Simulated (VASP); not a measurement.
BN, 2 atoms in the cell. The cell holds a slab with vacuum, 2 atoms: a = 2.397 Å, b = 2.397 Å, c = 28.000 Å, α = 90.00°, β = 90.00°, γ = 120.00°. 

| Quantity | Value |
| --- | --- |
| Program | VASP 6.6.1 |
| Task | single point |
| Functional | LDA |
| Potentials or basis | VASP PAW LDA potentials, release 64 (B, N) |
| Cutoff | 520 eV |
| k mesh | 12 × 12 × 1 |
| Occupations | gaussian, width 0.02 eV |
| Spin | no spin polarisation |
| Dipole correction | yes |
| Further INCAR settings | ALGO = Normal; EDIFF = 1e-06; NBANDS = 11; NELMDL = -8 |

Potentials or basis: VASP PAW LDA potentials, release 64 (B, N).

The run is started by

```console
$ cat potpaw_LDA.64/B/POTCAR potpaw_LDA.64/N/POTCAR > POTCAR
$ mpirun -np 1 vasp_std > vasp.out
```

Hardware: 1 thread of Intel(R) Xeon(R) Platinum 8488C (Sapphire Rapids) (shared host).

Q: How long does it take, and how much memory?

A: Wall time 43 s on 1 thread of Intel(R) Xeon(R) Platinum 8488C (Sapphire Rapids), with other jobs on the host, peak memory 0.2 GiB. Counts: scf iterations 24, k points 19.
